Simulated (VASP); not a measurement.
Set up this calculation in VASP 6.6.1, as the native input.

```yaml
Task: molecular dynamics
Functional: PBE
Dispersion: D3(BJ)
Potentials_or_basis: VASP PAW PBE potentials, release 64 (C, H)
Cutoff: 520 eV
k_mesh: 2 × 2 × 2
Occupations: fermi-dirac, width 0.02 eV
Spin: collinear spin
Starting_moments: "[0.0, 0.0, 0.0, 0.0, 0.0, 0.0, 0.0, 0.0, 0.0, 0.0, 0.0, 0.0, 0.0, 0.0, 0.0, 0.07, 0.28] μB"
Dipole_correction: no
Further_INCAR_settings: LREAL = Auto; ALGO = Normal; EDIFF = 1e-05; ISYM = 0; IBRION = 0; POTIM = 0.5; NSW = 40
```

The structure of HC16 (a cell with a defect) lies in POSCAR:

```
HC16
1.0
    0.0000000000      3.5700000000      3.5700000000
    3.5700000000      0.0000000000      3.5700000000
    3.5700000000      3.5700000000      0.0000000000
C H
16 1
Direct
   -0.0037944200      0.0097097700     -0.0030691400
    0.1216889100      0.1351698000      0.1224254200
   -0.0038165700      0.0097248600      0.4988533400
    0.1187595000      0.1322212100      0.6253543500
   -0.0037627800      0.5115318300     -0.0030390000
    0.1187239300      0.6381552400      0.1194317200
   -0.0041225700      0.5104852700      0.4976739300
    0.1186688200      0.6382009400      0.6254284300
    0.4981403600      0.0096985600     -0.0030842900
    0.6246290500      0.1322081000      0.1194792900
    0.4969392200      0.0094108100      0.4976671600
    0.6246088600      0.1322255500      0.6253525000
    0.4969422300      0.5104085800     -0.0033122900
    0.6246964500      0.6382058700      0.1193865600
    0.4969277600      0.5104222800      0.4976574200
    0.6216764600      0.6352520400      0.6224038100
    0.3712612000      0.3858896000      0.3720774000
```

These files were run (other wordings do the same):

INCAR

```
SYSTEM = HC16
  PREC = Accurate
  ENCUT = 520
  EDIFF = 1E-5
  ISMEAR = -1
  SIGMA = 0.02
  LREAL = Auto
  LASPH = .TRUE.
  NELM = 150
  ALGO = Normal
  ISIF = 2
  LWAVE = .FALSE.
  LCHARG = .FALSE.
  ISPIN = 2
  MAGMOM = 0 0 0 0 0 0 0 0 0 0 0 0 0 0 0 0.07 0.28
  LORBIT = 11
  GGA = PE
  IVDW = 12
  IBRION = 0
  NSW = 40
  POTIM = 0.5
  TEBEG = 1800.0
  TEEND = 1800.0
  ISYM = 0
  NELMIN = 4
  RANDOM_SEED = 373002 0 0
  MDALGO = 1
  ANDERSEN_PROB = 0.0
```

KPOINTS

```
Automatic mesh
0
G
  2 2 2
  0 0 0
```

Potentials or basis: VASP PAW PBE potentials, release 64 (C, H).

Run with:

```bash
$ cat potpaw_PBE.64/C/POTCAR potpaw_PBE.64/H/POTCAR > POTCAR
$ mpirun -np 1 vasp_std > vasp.out
```

It gave:

```yaml
Valence_electrons_inside_the_program's_atomic_spheres: C 2.59, 2.58, 2.65, 2.54, 2.53, 2.55, 2.62, 2.57, 2.63 (each value once); H 0.65
Dispersion_energy_per_atom: -0.190 eV
```

Caveat: the k points lie up to 0.76 Å⁻¹ apart.

Wall time 24 min on 1 thread of Intel(R) Xeon(R) 6975P-C (Granite Rapids), on a shared host, peak memory 0.41 GiB.
